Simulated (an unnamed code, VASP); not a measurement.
# Two plane-wave programs on MgO

The input INCAR:

```
  PREC = Accurate
  ENCUT = 840
  EDIFF = 1E-6
  ISMEAR = 0
  SIGMA = 0.02
  LREAL = F
  LASPH = T
  NELM = 120
  ALGO = Normal
  ISIF = 2
  LWAVE = F
  LCHARG = F
  NBANDS = 15
  GGA_COMPAT = F
```

The input KPOINTS:

```
regular mesh
0
Gamma
  12 12 8
```

File POSCAR:

```
MgO
1.0
    2.9380210000      0.0146901050      0.0000000000
   -1.4562879950      2.5370559500      0.0000000000
    0.0000000000      0.0000000000      2.6796800000
Mg O
1 1
Direct
    0.0000000000      0.0000000000      0.0000000000
    0.3333333333      0.6666666667      0.5000000000
```

Input for the unnamed code:

```yaml
crystal:
  lattice:
    - [2.938021, 0.014690104999999998, 0.0]
    - [-1.4562879949999998, 2.53705595, 0.0]
    - [0.0, 0.0, 2.67968]
  atoms:
    - { symbol: Mg, position: [0.0, 0.0, 0.0] }
    - { symbol: O, position: [0.3333333333333333, 0.6666666666666666, 0.5] }
basis:
  ecutwfc: 510.0
kpoints:
  mp_grid:
    grid: [12, 12, 8]
hamiltonian:
  xc: lda
scf:
  occupations:
    method: gaussian
    width: 0.02
output:
  stress: true
```

Alike in both runs: task single point; functional LDA; k mesh 12 × 12 × 8; occupations gaussian, width 0.02 eV; no spin polarisation.

```csv
,VASP,unnamed code
version,VASP 6.6.1,unnamed code
potentials or method,"VASP PAW LDA potentials, release 64 (Mg_sv, O), cutoff 840 eV","plane waves, PAW"
valence electrons in the cell,16,16
```

VASP gave:

- pressure (GPa): -9.0
- traceless stress, the component that is largest in VASP (GPa): -1.15

Problem. Estimate the unnamed code's values.

Solution. Pressure (GPa): -9.3; traceless stress, the component that is largest in VASP (GPa): -1.14.

LDA's correlation is that of Perdew and Zunger in VASP and of Perdew and Wang (1992) in the unnamed code.
